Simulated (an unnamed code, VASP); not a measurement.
## One calculation of Hf3As4, two programs

Contents of INCAR:

```
PREC = Accurate
ENCUT = 600
EDIFF = 1E-6
ISMEAR = 0
SIGMA = 0.1
LREAL = False
LASPH = True
NELM = 100
ALGO = Normal
ISIF = 3
LWAVE = False
LCHARG = False
GGA = PE
IBRION = 2
NSW = 90
EDIFFG = -0.04
```

The input KPOINTS:

```
Automatic mesh
0
Gamma
  4 4 4
```

File POSCAR:

```
Hf3As4
1.0
    6.1603273700      0.0000000000      0.0000000000
    0.0000000000      6.1603273700      0.0000000000
    0.0000000000      0.0000000000      6.1603273700
Hf As
3 4
Direct
    0.0000000000      0.0000000000      0.5000000000
    0.0000000000      0.5000000000      0.0000000000
    0.5000000000      0.0000000000      0.0000000000
    0.2500000000      0.2500000000      0.2500000000
    0.2500000000      0.7500000000      0.7500000000
    0.7500000000      0.2500000000      0.7500000000
    0.7500000000      0.7500000000      0.2500000000
```

Input for the unnamed code:

```yaml
crystal:
  lattice:
    - [6.16032737, 0.0, 0.0]
    - [0.0, 6.16032737, 0.0]
    - [0.0, 0.0, 6.16032737]
  atoms:
    - { symbol: Hf, position: [0.0, 0.0, 0.5] }
    - { symbol: Hf, position: [0.0, 0.5, 0.0] }
    - { symbol: Hf, position: [0.5, 0.0, 0.0] }
    - { symbol: As, position: [0.25, 0.25, 0.25] }
    - { symbol: As, position: [0.25, 0.75, 0.75] }
    - { symbol: As, position: [0.75, 0.25, 0.75] }
    - { symbol: As, position: [0.75, 0.75, 0.25] }
basis:
  ecutwfc: 420
kpoints:
  mp_grid: { grid: [4, 4, 4] }
hamiltonian:
  xc: pbe
scf:
  occupations: { method: gaussian, width: 0.1 }
  lower_state_search: "off"
output:
  forces: true
  stress: true
  eigenvalues: true
relax:
  adjacent_minimum: "off"
  f_tol: 0.04
  max_steps: 70
  cell: { stress_tol: 0.4 }
```

Change from the starting cell: ordered vacancies on the cation sites of zinc blende (P-43m, No. 215).

Alike in both runs: task relaxation of cell and atoms; functional PBE; k mesh 4 × 4 × 4; occupations gaussian, width 0.1 eV; no spin polarisation.

|  | VASP | unnamed code |
| --- | --- | --- |
| version | VASP 6.6.1 | unnamed code |
| potentials or method | VASP PAW PBE potentials, release 64 (Hf_pv, As) | scalar-relativistic, plane waves, PAW |
| plane-wave cutoff (eV) | 600 | 420 |
| valence electrons in the cell | 50 | 138 |

|  | VASP | unnamed code | unnamed code less VASP |
| --- | --- | --- | --- |
| gap on the k mesh at the Fermi level, each at its own relaxed structure (eV) | 1.05 | 1.06 | +0.013 |
| relaxed volume (Å³/atom) | 28.93 | 28.87 | -0.066 |
| relaxed length of the cell vector where the two differ most in proportion (Å) | 5.873 | 5.868 | -0.0044 |

VASP's potentials hold 50 valence electrons a cell and the unnamed code's 138, so a difference there can come from the potentials and not from the codes.

Spin-orbit coupling is off throughout.

Cost of the runs:

|  | unnamed code | VASP |
| --- | --- | --- |
| wall time | 115 s | not given |
| run on | 1 thread | 1 core |
| processor | Arm Neoverse V1 | AMD EPYC 9R45 (Zen 5) |
| launch command | `dft run input.yaml --threads 1 --pin off --max-ram 2048MiB --backend cpu --events-out ev --progress --plain --runs-dir out` | `mpirun -np 1 vasp_std > vasp.out` |

Each time is that of a single run on a host shared with other jobs, which can slow it. The unnamed code's time covers its whole relaxation, of 5 steps. The unnamed code was a development build. These times show the scale of the cost.
